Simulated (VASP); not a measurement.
# CoPd2O2 in VASP: relaxation of the atoms with PBEsol

Aim: the relaxation of the atoms of CoPd2O2 with PBEsol.

Everything below comes from runs of VASP 6.6.1. Logs are shortened: lines on timing, memory, paths and dates and some standing lists are left out, and cuts for length are marked.

## (1) The cell of the first run

The cell holds a slab with vacuum, 5 atoms: a = 2.815 Å, b = 2.815 Å, c = 20.874 Å, α = 90.00°, β = 90.00°, γ = 120.00°.

## (2) Relaxation of the atoms, PBEsol

INCAR

```
PREC = Accurate
ENCUT = 520
EDIFF = 1E-7
ISMEAR = 0
SIGMA = 0.1
LREAL = False
LASPH = True
NELM = 80
ALGO = Normal
ISIF = 2
LWAVE = False
LCHARG = False
LDIPOL = True
IDIPOL = 3
DIPOL = 0.5 0.5 0.500
GGA = PS
IBRION = 2
NSW = 80
EDIFFG = -0.02
```

KPOINTS

```
Automatic mesh
0
Gamma
  12 12 1
```

POSCAR

```
CoPd2O2
1.0
    2.8149341057      0.0000000000      0.0000000000
   -1.4074670528      2.4378044455      0.0000000000
    0.0000000000      0.0000000000     20.8741620465
Pd O Co
2 2 1
Direct
    0.6666666667      0.3333333333      0.3592958598
    0.3333333333      0.6666666667      0.6407041402
    0.6666666667      0.3333333333      0.4543342602
    0.3333333333      0.6666666667      0.5456657398
    0.0000000000      0.0000000000      0.5000000000
```

Potentials or basis: VASP PAW PBE potentials, release 64 (Pd, O, Co).

Launch:

```console
$ cat potpaw_PBE.64/Pd/POTCAR potpaw_PBE.64/O/POTCAR potpaw_PBE.64/Co/POTCAR > POTCAR
$ mpirun -np 1 vasp_std > vasp.out
```

OUTCAR:

```text
PREC = Accurate
   ENCUT = 520
   EDIFF = 1E-7
   ISMEAR = 0
   LREAL = False
   LASPH = True
   NELM = 80
   ISIF = 2
   GGA = PS
   IBRION = 2
   NSW = 80
   EDIFFG = -0.02

 ion  position               nearest neighbor table
   1  0.667  0.333  0.359-   3 1.98
   2  0.333  0.667  0.641-   4 1.98
   3  0.667  0.333  0.454-   5 1.88   5 1.88   5 1.88   1 1.98
   4  0.333  0.667  0.546-   5 1.88   5 1.88   5 1.88   2 1.98
   5  0.000  0.000  0.500-   3 1.88   4 1.88   4 1.88   3 1.88   3 1.88   4 1.88

  LATTYP: Found a hexagonal cell.
 ALAT       =     2.8149341057
 C/A-ratio  =     7.4155064604

  Lattice vectors:

 A1 = (   2.8149341057,   0.0000000000,   0.0000000000)
 A2 = (  -1.4074670528,   2.4378044455,   0.0000000000)
 A3 = (   0.0000000000,   0.0000000000,  20.8741620465)

Analysis of symmetry for initial positions (statically):
=====================================================================
 Subroutine PRICEL returns:
 Original cell was already a primitive cell.

 Routine SETGRP: Setting up the symmetry group for a
 hexagonal supercell.

 Subroutine GETGRP returns: Found 12 space group operations
 (whereof 12 operations were pure point group operations)
 out of a pool of 24 trial point group operations.

The static configuration has the point symmetry D_3d.

Analysis of symmetry for dynamics (positions and initial velocities):
=====================================================================
 Subroutine PRICEL returns:
 Original cell was already a primitive cell.

 Routine SETGRP: Setting up the symmetry group for a
 hexagonal supercell.

 Subroutine GETGRP returns: Found 12 space group operations
 (whereof 12 operations were pure point group operations)
 out of a pool of 24 trial point group operations.

The dynamic configuration has the point symmetry D_3d.

 Subroutine INISYM returns: Found 12 space group operations
 (whereof 12 operations are pure point group operations),
 and found     1 'primitive' translations

----------------------------------------------------------------------------------------

                                     Primitive cell

  volume of cell :     143.2439

  direct lattice vectors                    reciprocal lattice vectors
     2.814934106  0.000000000  0.000000000     0.355248103  0.205102588  0.000000000
    -1.407467053  2.437804445  0.000000000     0.000000000  0.410205175  0.000000000
     0.000000000  0.000000000 20.874162047     0.000000000  0.000000000  0.047906115

  length of vectors
     2.814934106  2.814934106 20.874162047     0.410205175  0.410205175  0.047906115

  position of ions in fractional coordinates (direct lattice)
     0.666666667  0.333333333  0.359295860
     0.333333333  0.666666667  0.640704140
     0.666666667  0.333333333  0.454334260
     0.333333333  0.666666667  0.545665740
     0.000000000  0.000000000  0.500000000

  ion indices of the primitive-cell ions
   primitive index   ion index
                 1           1
                 2           2
                 3           3
                 4           4
                 5           5

----------------------------------------------------------------------------------------

 KPOINTS: Automatic mesh

Automatic generation of k-mesh.
 Grid dimensions read from file:
 generate k-points for:   12   12    1

 Generating k-lattice:

  Cartesian coordinates                     Fractional coordinates (reciprocal lattice)
     0.029604009  0.017091882  0.000000000     0.083333333  0.000000000  0.000000000
     0.000000000  0.034183765  0.000000000     0.000000000  0.083333333  0.000000000
     0.000000000  0.000000000  0.047906115     0.000000000  0.000000000  1.000000000

  Length of vectors
     0.034183765  0.034183765  0.047906115

  Shift w.r.t. Gamma in fractional coordinates (k-lattice)
     0.000000000  0.000000000  0.000000000

 Subroutine IBZKPT returns following result:
 ===========================================

 Found     19 irreducible k-points:

 Following reciprocal coordinates:
            Coordinates               Weight
  0.000000  0.000000  0.000000      1.000000
  0.083333  0.000000  0.000000      6.000000
  0.166667  0.000000  0.000000      6.000000
  0.250000  0.000000  0.000000      6.000000
  0.333333  0.000000  0.000000      6.000000
  0.416667  0.000000  0.000000      6.000000
[... 11 lines left out ...]
  0.333333  0.250000  0.000000     12.000000
  0.333333  0.333333  0.000000      2.000000
   k-points           NKPTS =     19   k-points in BZ     NKDIM =     19   number of bands    NBANDS=     24
   number of dos      NEDOS =    301   number of ions     NIONS =      5
   total plane-waves  NPLWV =  92160
   dimension x,y,z NGX =    24 NGY =   24 NGZ =  160
   dimension x,y,z NGXF=    48 NGYF=   48 NGZF=  320
   ions per type =               2   2   1
   NGX,Y,Z   is equivalent  to a cutoff of  14.17, 14.17, 12.74 a.u.
   NGXF,Y,Z  is equivalent  to a cutoff of  28.35, 28.35, 25.49 a.u.
 SYSTEM =  unknown system
   PREC   = accura    normal or accurate (medium, high low for compatibility)
   ISTART =      0    job   : 0-new  1-cont  2-samecut
   ICHARG =      2    charge: 1-file 2-atom 10-const
   ISPIN  =      1    spin polarized calculation?
   LNONCOLLINEAR =      F non collinear calculations
   LSORBIT =      F    spin-orbit coupling
   LASPH  =      T    aspherical Exc in radial PAW
   ENCUT  =  520.0 eV  38.22 Ry    6.18 a.u.   5.23  5.23 38.81*2*pi/ulx,y,z
   NELM   =     80;   NELMIN=  2; NELMDL= -5     # of ELM steps
   EDIFF  = 0.1E-06   stopping-criterion for ELM
   LREAL  =      F    real-space projection
   EDIFFG = -.2E-01   stopping-criterion for IOM
   NSW    =     80    number of steps for IOM
   IBRION =      2    ionic relax: 0-MD 1-quasi-New 2-CG
   NFREE  =      1    steps in history (QN), initial steepest desc. (CG)
   ISIF   =      2    stress and relaxation
   ISYM   =      2    0-nonsym 1-usesym 2-fastsym
   POTIM  = 0.5000    time-step for ionic-motion
   TEBEG  =    0.0;   TEEND  =   0.0 temperature during run
   PSTRESS=    0.0 pullay stress
   NELECT =      41.0000    total number of electrons
   NUPDOWN=      -1.0000    fix difference up-down
   EMIN   =  10.00;   EMAX   =-10.00  energy-range for DOS
   EFERMI =   0.00;   METHOD = LEGACY
   ISMEAR =     0;   SIGMA  =   0.10  broadening in eV -4-tet -1-fermi 0-gaus
   EFERMI_NEDOS =   21; number of points for ismear=-14 and -15
   IALGO  =     38    algorithm
   IMIX   =      4    mixing-type and parameters
     AMIX     =   0.40;   BMIX     =  1.00
     AMIX_MAG =   1.60;   BMIX_MAG =  1.00
  volume/ion in A,a.u.               =      28.65       193.33
  Fermi-wavevector in a.u.,A,eV,Ry     =   1.078891  2.038808 15.837248  1.164005
  Thomas-Fermi vector in A             =   2.214841
   LORBIT       =      0    0 simple, 1 ext, 2 COOP (PROOUT), +10 PAW based schemes
   GGA     = PS    functional components
   LHFCALC =     F    Hartree Fock is set to
   AEXX    =    0.0000 exact exchange contribution
   IVDW    =     0    specifies the selected vdW correction
   LEPSILON=     F    determine dielectric tensor
   LRPA    =     F    only Hartree local field effects (RPA)
 conjugate gradient relaxation of ions
 non-spin polarized calculation
 Gauss-broadening in eV      SIGMA  =   0.10
  energy-cutoff  :      520.00
  volume of cell :      143.24
 maximum number of plane-waves:      3877
 NGX is ok and might be reduce to    24
   NGX = 11   NGY = 11   NGZ = 77

--------------------------------------- Ionic step        1  -------------------------------------------

 number of electron      41.0000007 magnetization

 Free energy of the ion-electron system (eV)
  ---------------------------------------------------
  ext. energy  EPLUGINS =         0.00000000
  ---------------------------------------------------
  free energy    TOTEN  =       -31.32779266 eV

  energy without entropy =      -31.28240062  energy(sigma->0) =      -31.30509664

------------------------ aborting loop because EDIFF is reached ----------------------------------------

  FORCE on cell =-STRESS in cart. coord.  units (eV):
  Direction    XX          YY          ZZ          XY          YZ          ZX
  --------------------------------------------------------------------------------------
  -------------------------------------------------------------------------------------
  Total       -1.9935465     -1.9935465      2.5192058     -0.0000000     -0.0000000     -0.0000000
  in kB      -22.2977377    -22.2977377     28.1772155     -0.0000000     -0.0000000     -0.0000000
  external PRESSURE =      -5.4727533 kB  Pullay stress =       0.0000000 kB
[... 26 lines left out ...]
--------------------------------------- Ionic step        2  -------------------------------------------

 number of electron      41.0000004 magnetization

 dipolmoment           0.000000      0.000000     -0.000000 electrons x Angstroem

------------------------ aborting loop because EDIFF is reached ----------------------------------------

  FORCE on cell =-STRESS in cart. coord.  units (eV):
  Direction    XX          YY          ZZ          XY          YZ          ZX
  --------------------------------------------------------------------------------------
  -------------------------------------------------------------------------------------
  Total       -2.0369434     -2.0369434      1.4488675     -0.0000000      0.0000000      0.0000000
  in kB      -22.7831301    -22.7831301     16.2055245     -0.0000000      0.0000000      0.0000000
  external PRESSURE =      -9.7869119 kB  Pullay stress =       0.0000000 kB
[... 104 lines left out ...]
--------------------------------------- Ionic step        5  -------------------------------------------

 number of electron      41.0000008 magnetization

 dipolmoment           0.000000      0.000000      0.000000 electrons x Angstroem

 Free energy of the ion-electron system (eV)
  ---------------------------------------------------
  ext. energy  EPLUGINS =         0.00000000
  ---------------------------------------------------
  free energy    TOTEN  =       -31.35748935 eV

  energy without entropy =      -31.31090784  energy(sigma->0) =      -31.33419859

 E-fermi :   0.3195     XC(G=0):  -5.9176

 val. band max:        0.3114731477   @ k =   0.4167   0.1667   0.0000
 cond. band min:       0.3388327177   @ k =   0.3333   0.0833   0.0000
 fundamental gap:      0.0273595700
 Fermi energy:         0.3194646379

 k-point     1 :       0.0000    0.0000    0.0000
  band No.  band energies     occupation
      1     -20.7189      2.00000
      2     -18.9009      2.00000
      3      -7.8158      2.00000
      4      -5.9165      2.00000
      5      -5.9165      2.00000
      6      -4.8456      2.00000
[... 502 lines left out ...]
     23       1.7243      0.00000
     24       7.8450      0.00000

------------------------ aborting loop because EDIFF is reached ----------------------------------------

 vacuum level on the upper side and lower side of the slab       (xc-potential included)        -0.211        -0.211

  FORCE on cell =-STRESS in cart. coord.  units (eV):
  Direction    XX          YY          ZZ          XY          YZ          ZX
  --------------------------------------------------------------------------------------
  -------------------------------------------------------------------------------------
  Total       -2.7270643     -2.7270643      0.0023583     -0.0000000      0.0000000     -0.0000000
  in kB      -30.5021050    -30.5021050      0.0263779     -0.0000000      0.0000000     -0.0000000
  external PRESSURE =     -20.3259440 kB  Pullay stress =       0.0000000 kB
[... 20 lines left out ...]
  FREE ENERGIE OF THE ION-ELECTRON SYSTEM (eV)
  ---------------------------------------------------
  free  energy   TOTEN  =       -31.3574893516 eV

  energy  without entropy=      -31.3109078375  energy(sigma->0) =      -31.33419859

 reached required accuracy - stopping structural energy minimisation

 vacuum level on the upper side and lower side of the slab         4.902         4.902
```

It took 5.3 min on 1 thread of Intel Xeon Platinum 8375C at 2.90GHz (Ice Lake), shared host; peak memory 0.34 GiB.

Results:

| Quantity | Value |
| --- | --- |
| Free energy | -31.3575 eV |
| Energy gained by relaxing | 5.9 meV/atom |
| Ionic steps | 5 |
| Largest force after relaxing | 0.014 eV/Å |

Forces on the atoms (eV/Å):
```
Pd   0.000  0.000 -0.014
Pd   0.000  0.000  0.014
O    0.000  0.000  0.014
O    0.000  0.000 -0.014
Co   0.000  0.000  0.000
```

Step by step:
```
step  energy change (eV)  largest force (eV/Å)  pressure (GPa)
   1              0.0000                0.5241           -0.55
   2             -0.0183                0.2031           -0.98
   3             -0.0187                0.2807           -1.05
   4             -0.0263                0.1476           -1.49
   5             -0.0297                0.0144           -2.03
```

Final structure:
```cif
data_structure
_symmetry_space_group_name_H-M 'P 1'
_symmetry_Int_Tables_number 1
_cell_length_a 2.8149
_cell_length_b 2.8149
_cell_length_c 20.8742
_cell_angle_alpha 90.000
_cell_angle_beta 90.000
_cell_angle_gamma 120.000
_cell_volume 143.24
loop_
_atom_site_label
_atom_site_type_symbol
_atom_site_fract_x
_atom_site_fract_y
_atom_site_fract_z
_atom_site_occupancy
Pd1 Pd 0.66667 0.33333 0.35631 1
Pd2 Pd 0.33333 0.66667 0.64369 1
O1 O 0.66667 0.33333 0.45393 1
O2 O 0.33333 0.66667 0.54607 1
Co1 Co 0.00000 0.00000 0.50000 1
```

Levels at points of the mesh, in eV from the Fermi level:
```tsv
k point	band 19	band 20	band 21	band 22	band 23	band 24
(0.00, 0.00, 0.00)	-0.93	-0.61	-0.61	-0.44	-0.01	1.92
(0.50, 0.00, 0.00)	-0.03	0.15	0.15	1.63	1.79	3.19
```

Caveat: the PAW data sets were made with another functional, which shifts forces and pressure a little; an odd number of electrons without spin polarisation forces a metal; a magnetic or distorted state may lie lower; the run has no spin polarisation. With open d or f shells a metallic result of PBEsol can be an artefact of self-interaction; +U or a hybrid may open a gap.
